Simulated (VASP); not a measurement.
# Fe (Fmmm) in VASP: single point with PBEsol

Aim: the single point of Fe with PBEsol.

All numbers are computed with VASP 6.6.1; they aren't measurements. Logs are shortened: lines on timing, memory, paths and dates and some standing lists are left out, and cuts for length are marked.

### Step 1. The cell of the first run

It takes space group Fmmm (No. 69, orthorhombic). The conventional cell has a = 2.997 Å, b = 3.883 Å, c = 3.930 Å, α = 90.00°, β = 90.00°, γ = 90.00°. Fe (site symmetry mmm) has 14 Fe at 2.45 to 3.00 Å within 3.2 Å.

### Step 2. Single point, PBEsol

File INCAR:

```
PREC = Accurate
ENCUT = 690
EDIFF = 1E-6
ISMEAR = -1
SIGMA = 0.15
LREAL = False
LASPH = True
NELM = 120
ALGO = Normal
ISIF = 2
LWAVE = False
LCHARG = False
GGA = PS
NBANDS = 23
GGA_COMPAT = False
```

File KPOINTS:

```
regular mesh
0
Gamma
  13 13 7
```

File POSCAR:

```
Fe
1.0
    0.0000000000      1.9417400000      1.9651050000
    1.4984400000      0.0000000000      1.9651050000
    2.9968790000      3.8834790000      0.0000000000
Fe
2
Direct
    0.0000000000      0.0000000000      0.0000000000
    0.0000000000      0.0000000000      0.5000000000
```

Potentials or basis: VASP PAW PBE potentials, release 64 (Fe_sv).

Command:

```sh
$ cat potpaw_PBE.64/Fe_sv/POTCAR > POTCAR
$ mpirun -np 1 vasp_std > vasp.out
```

OUTCAR:

```text
PREC = Accurate
   ENCUT = 690
   EDIFF = 1E-6
   ISMEAR = -1
   LREAL = False
   LASPH = True
   NELM = 120
   ISIF = 2
   GGA = PS

 ion  position               nearest neighbor table
   1  0.000  0.000  0.000-   2 2.45   2 2.45   2 2.47   2 2.47
   2  0.000  0.000  0.500-   1 2.45   1 2.45   1 2.47   1 2.47

  Warning from LATTYP: Got some problem with cell dimensions!
  Tried to take original basis but could not verify dimensions!
  LATTYP: Found a triclinic cell.
 ALAT       =     2.4526876404
 B/A-ratio  =     1.1263586730
 C/A-ratio  =     1.6618252059
 COS(alpha) =     0.0081068973
 COS(beta)  =     0.0720507011
 COS(gamma) =     0.5564433567

  Lattice vectors:

 A1 = (   1.4984400000,  -1.9417400000,   0.0000000000)
 A2 = (   0.0000000000,  -1.9417400000,  -1.9651050000)
 A3 = (   2.9968790000,   1.9417390000,  -1.9651050000)

Analysis of symmetry for initial positions (statically):
=====================================================================
 Subroutine PRICEL returns following result:

  LATTYP: Found a face centered orthorhombic cell.
 ALAT       =     2.9968795000
 B/A-ratio  =     1.2958410573
 C/A-ratio  =     1.3114341100

  Lattice vectors:

 A1 = (   0.0000000000,   1.9417400000,   1.9651050000)
 A2 = (   1.4984400000,   0.0000000000,   1.9651050000)
 A3 = (   1.4984395000,   1.9417395000,   0.0000000000)

   2 primitive cells build up your supercell.

 Routine SETGRP: Setting up the symmetry group for a
 triclinic supercell.

 Subroutine GETGRP returns: Found  2 space group operations
 (whereof  2 operations were pure point group operations)
 out of a pool of  2 trial point group operations.

The static configuration has the point symmetry S_2 .

Analysis of symmetry for dynamics (positions and initial velocities):
=====================================================================
 Subroutine PRICEL returns following result:

  LATTYP: Found a face centered orthorhombic cell.
 ALAT       =     2.9968795000
 B/A-ratio  =     1.2958410573
 C/A-ratio  =     1.3114341100

  Lattice vectors:

 A1 = (   0.0000000000,   1.9417400000,   1.9651050000)
 A2 = (   1.4984400000,   0.0000000000,   1.9651050000)
 A3 = (   1.4984395000,   1.9417395000,   0.0000000000)

   2 primitive cells build up your supercell.

 Routine SETGRP: Setting up the symmetry group for a
 triclinic supercell.

 Subroutine GETGRP returns: Found  2 space group operations
 (whereof  2 operations were pure point group operations)
 out of a pool of  2 trial point group operations.

The dynamic configuration has the point symmetry S_2 .

 Subroutine INISYM returns: Found  2 space group operations
 (whereof  2 operations are pure point group operations),
 and found     2 'primitive' translations

----------------------------------------------------------------------------------------

                                     Primitive cell

  volume of cell :      11.4353

  direct lattice vectors                    reciprocal lattice vectors
     0.000000000  1.941740000  1.965105000    -0.333680374  0.257500994  0.254439340
     1.498440000  0.000000000  1.965105000     0.333680374 -0.257500994  0.254439321
     1.498439500  1.941739500  0.000000000     0.333680460  0.257501080 -0.254439405

  length of vectors
     2.762605996  2.471226435  2.452686939     0.492329901  0.492329891  0.492330038

  position of ions in fractional coordinates (direct lattice)
     0.000000000  0.000000000  0.000000000

  ion indices of the primitive-cell ions
   primitive index   ion index
                 1           1

----------------------------------------------------------------------------------------

 KPOINTS: regular mesh

Automatic generation of k-mesh.
 Grid dimensions read from file:
 generate k-points for:   13   13    7

 Generating k-lattice:

  Cartesian coordinates                     Fractional coordinates (reciprocal lattice)
    -0.025667721  0.019807769  0.019572257     0.076923077  0.000000000  0.000000000
     0.025667721 -0.019807769  0.019572255     0.000000000  0.076923077  0.000000000
     0.023834319  0.018392934 -0.018174243     0.000000000 -0.000000000  0.142857143

  Length of vectors
     0.037871531  0.037871530  0.035166431

  Shift w.r.t. Gamma in fractional coordinates (k-lattice)
     0.000000000  0.000000000  0.000000000

 Subroutine IBZKPT returns following result:
 ===========================================

 Found    592 irreducible k-points:

 Following reciprocal coordinates:
            Coordinates               Weight
  0.000000  0.000000  0.000000      1.000000
  0.076923  0.000000  0.000000      2.000000
  0.153846 -0.000000  0.000000      2.000000
  0.230769  0.000000  0.000000      2.000000
  0.307692 -0.000000  0.000000      2.000000
  0.384615  0.000000  0.000000      2.000000
[... 16 lines left out ...]
  0.153846  0.153846  0.000000      2.000000
  0.230769  0.153846  0.000000      2.000000
 [... further k-points ...]
   k-points           NKPTS =    592   k-points in BZ     NKDIM =    592   number of bands    NBANDS=     23
   number of dos      NEDOS =    301   number of ions     NIONS =      2
   total plane-waves  NPLWV =  24192
   dimension x,y,z NGX =    24 NGY =   24 NGZ =   42
   dimension x,y,z NGXF=    48 NGYF=   48 NGZF=   84
   ions per type =               2
   NGX,Y,Z   is equivalent  to a cutoff of  14.44, 16.15, 14.23 a.u.
   NGXF,Y,Z  is equivalent  to a cutoff of  28.89, 32.29, 28.47 a.u.
 SYSTEM =  unknown system
   PREC   = accura    normal or accurate (medium, high low for compatibility)
   ISTART =      0    job   : 0-new  1-cont  2-samecut
   ICHARG =      2    charge: 1-file 2-atom 10-const
   ISPIN  =      1    spin polarized calculation?
   LNONCOLLINEAR =      F non collinear calculations
   LSORBIT =      F    spin-orbit coupling
   LASPH  =      T    aspherical Exc in radial PAW
   ENCUT  =  690.0 eV  50.71 Ry    7.12 a.u.   5.92  5.29 10.51*2*pi/ulx,y,z
   NELM   =    120;   NELMIN=  2; NELMDL= -5     # of ELM steps
   EDIFF  = 0.1E-05   stopping-criterion for ELM
   LREAL  =      F    real-space projection
[... 7 lines left out ...]
   TEBEG  =    0.0;   TEEND  =   0.0 temperature during run
   PSTRESS=    0.0 pullay stress
   NELECT =      32.0000    total number of electrons
   NUPDOWN=      -1.0000    fix difference up-down
   EMIN   =  10.00;   EMAX   =-10.00  energy-range for DOS
   EFERMI =   0.00;   METHOD = LEGACY
   ISMEAR =    -1;   SIGMA  =   0.15  broadening in eV -4-tet -1-fermi 0-gaus
   EFERMI_NEDOS =   21; number of points for ismear=-14 and -15
   IALGO  =     38    algorithm
   IMIX   =      4    mixing-type and parameters
     AMIX     =   0.40;   BMIX     =  1.00
     AMIX_MAG =   1.60;   BMIX_MAG =  1.00
  volume/ion in A,a.u.               =      11.44        77.17
  Fermi-wavevector in a.u.,A,eV,Ry     =   1.831047  3.460177 45.616699  3.352733
  Thomas-Fermi vector in A             =   2.885384
   LORBIT       =      0    0 simple, 1 ext, 2 COOP (PROOUT), +10 PAW based schemes
   GGA     = PS    functional components
   LHFCALC =     F    Hartree Fock is set to
   AEXX    =    0.0000 exact exchange contribution
   IVDW    =     0    specifies the selected vdW correction
   LEPSILON=     F    determine dielectric tensor
   LRPA    =     F    only Hartree local field effects (RPA)
 non-spin polarized calculation
  energy-cutoff  :      690.00
  volume of cell :       22.87
 maximum number of plane-waves:       955
   NGX = 11   NGY = 11   NGZ = 21

 number of electron      31.9999995 magnetization

 Free energy of the ion-electron system (eV)
  ---------------------------------------------------
  ext. energy  EPLUGINS =         0.00000000
  ---------------------------------------------------
  free energy    TOTEN  =       -17.32494946 eV

  energy without entropy =      -16.88478242  energy(sigma->0) =      -17.10486594

 E-fermi :  11.8919     XC(G=0): -13.8949

 val. band max:       11.8911243047   @ k =   0.4615   0.3077   0.2857
 cond. band min:      11.8919302703   @ k =  -0.3077   0.3846   0.2857
 fundamental gap:      0.0008059657
 Fermi energy:        11.8918676785

 k-point     1 :       0.0000    0.0000    0.0000
  band No.  band energies     occupation
      1     -74.9203      2.00000
      2     -74.8414      2.00000
      3     -41.2793      2.00000
      4     -40.9839      2.00000
      5     -40.8563      2.00000
      6     -40.8544      2.00000
[... 15 lines left out ...]
     22      30.4164      0.00000
     23      32.8540      0.00000

 k-point     2 :       0.0769    0.0000    0.0000
  band No.  band energies     occupation
      1     -74.9158      2.00000
      2     -74.8409      2.00000
      3     -41.2670      2.00000
      4     -40.9887      2.00000
      5     -40.8771      2.00000
      6     -40.8629      2.00000
[... 15 lines left out ...]
     22      29.6962      0.00000
     23      31.9574      0.00000

 k-point     3 :       0.1538   -0.0000    0.0000
  band No.  band energies     occupation
      1     -74.9033      2.00000
      2     -74.8396      2.00000
      3     -41.2367      2.00000
      4     -41.0042      2.00000
      5     -40.9454      2.00000
      6     -40.8850      2.00000
[... 15 lines left out ...]
     22      27.4690      0.00000
     23      31.4758      0.00000

 k-point     4 :       0.2308    0.0000    0.0000
  band No.  band energies     occupation
      1     -74.8857      2.00000
      2     -74.8377      2.00000
      3     -41.2101      2.00000
      4     -41.0417      2.00000
      5     -41.0246      2.00000
      6     -40.9123      2.00000
[... 15 lines left out ...]
     22      25.0145      0.00000
     23      28.1396      0.00000

 k-point     5 :       0.3077   -0.0000    0.0000
  band No.  band energies     occupation
      1     -74.8669      2.00000
      2     -74.8356      2.00000
      3     -41.2182      2.00000
      4     -41.1431      2.00000
      5     -41.0283      2.00000
      6     -40.9428      2.00000
[... 15 lines left out ...]
     22      24.4441      0.00000
     23      24.7636      0.00000

 k-point     6 :       0.3846    0.0000    0.0000
  band No.  band energies     occupation
      1     -74.8514      2.00000
      2     -74.8340      2.00000
      3     -41.2516      2.00000
      4     -41.2265      2.00000
      5     -41.0196      2.00000
      6     -40.9681      2.00000
[... 15 lines left out ...]
     22      21.7594      0.00000
     23      26.7705      0.00000

 k-point     7 :       0.4615   -0.0000    0.0000
  band No.  band energies     occupation
      1     -74.8425      2.00000
      2     -74.8330      2.00000
      3     -41.2765      2.00000
      4     -41.2732      2.00000
      5     -41.0147      2.00000
      6     -40.9822      2.00000
[... 353 lines left out ...]
     22      28.4241      0.00000
     23      32.0447      0.00000

 k-point    21 :       0.0000    0.1538    0.0000
  band No.  band energies     occupation
      1     -74.9033      2.00000
      2     -74.8288      2.00000
      3     -41.2543      2.00000
      4     -41.0160      2.00000
      5     -40.9454      2.00000
      6     -40.9183      2.00000
[... 15 lines left out ...]
     22      29.1560      0.00000
     23      30.1371      0.00000

 k-point    22 :       0.0769    0.1538   -0.0000
  band No.  band energies     occupation
      1     -74.9071      2.00000
      2     -74.8355      2.00000
      3     -41.2521      2.00000
      4     -41.0095      2.00000
      5     -40.9248      2.00000
      6     -40.8861      2.00000
[... 15 lines left out ...]
     22      27.9837      0.00000
     23      32.3731      0.00000

 k-point    23 :       0.1538    0.1538    0.0000
  band No.  band energies     occupation
      1     -74.9029      2.00000
      2     -74.8414      2.00000
      3     -41.2316      2.00000
      4     -41.0071      2.00000
      5     -40.9458      2.00000
      6     -40.8803      2.00000
[... 15 lines left out ...]
     22      26.8515      0.00000
     23      32.2266      0.00000

 k-point    24 :       0.2308    0.1538    0.0000
  band No.  band energies     occupation
      1     -74.8916      2.00000
      2     -74.8451      2.00000
      3     -41.2069      2.00000
      4     -41.0024      2.00000
      5     -40.9947      2.00000
      6     -40.8944      2.00000
[... 15 lines left out ...]
     22      26.0559      0.00000
     23      29.6597      0.00000

 [... further k-points ...]

------------------------ aborting loop because EDIFF is reached ----------------------------------------

  FORCE on cell =-STRESS in cart. coord.  units (eV):
  Direction    XX          YY          ZZ          XY          YZ          ZX
  --------------------------------------------------------------------------------------
  -------------------------------------------------------------------------------------
  Total       -2.4886876     -4.6505446     -5.0070561     -0.0032503      0.0016627     -0.0006708
  in kB     -174.3431594   -325.7904438   -350.7655912     -0.2276979      0.1164763     -0.0469895
  external PRESSURE =    -283.6330648 kB  Pullay stress =       0.0000000 kB

 VOLUME and BASIS-vectors are now :
 -----------------------------------------------------------------------------
  energy-cutoff  :      690.00
  volume of cell :       22.87
      direct lattice vectors                 reciprocal lattice vectors
     0.000000000  1.941740000  1.965105000    -0.333680374  0.257500994  0.254439340
     1.498440000  0.000000000  1.965105000     0.333680374 -0.257500994  0.254439321
     2.996879000  3.883479000  0.000000000     0.166840230  0.128750540 -0.127219703

 POSITION                                       TOTAL-FORCE (eV/Angst)
 -----------------------------------------------------------------------------------
      0.00000      0.00000      0.00000        -0.000000      0.000000      0.000000
      1.49844      1.94174      0.00000         0.000000     -0.000000      0.000000
 -----------------------------------------------------------------------------------
    total drift:                                0.000000      0.000000      0.000000

  FREE ENERGIE OF THE ION-ELECTRON SYSTEM (eV)
  ---------------------------------------------------
  free  energy   TOTEN  =       -17.3249494562 eV

  energy  without entropy=      -16.8847824174  energy(sigma->0) =      -17.10486594
```

Wall time 4.7 min (1 thread of Intel Xeon Platinum 8488C (Sapphire Rapids), shared host); peak memory 0.45 GiB.

Results:

```
Free energy            : -17.3249 eV
Pressure               : -28.4 GPa
Band gap on the k mesh : zero (bands 16 and 17 overlap by 1.63 eV)
```

Stress tensor (GPa, compression positive):
```
-17.43  -0.02   0.00
 -0.02 -32.58   0.01
  0.00   0.01 -35.08
```

Caveat: the stress differs along the axes, from -35 to -17 GPa; the PAW data sets were made with another functional, which shifts forces and pressure a little; the run has no spin polarisation. Spin polarisation is off, so any magnetic state and its effect on volume and gap are missing.
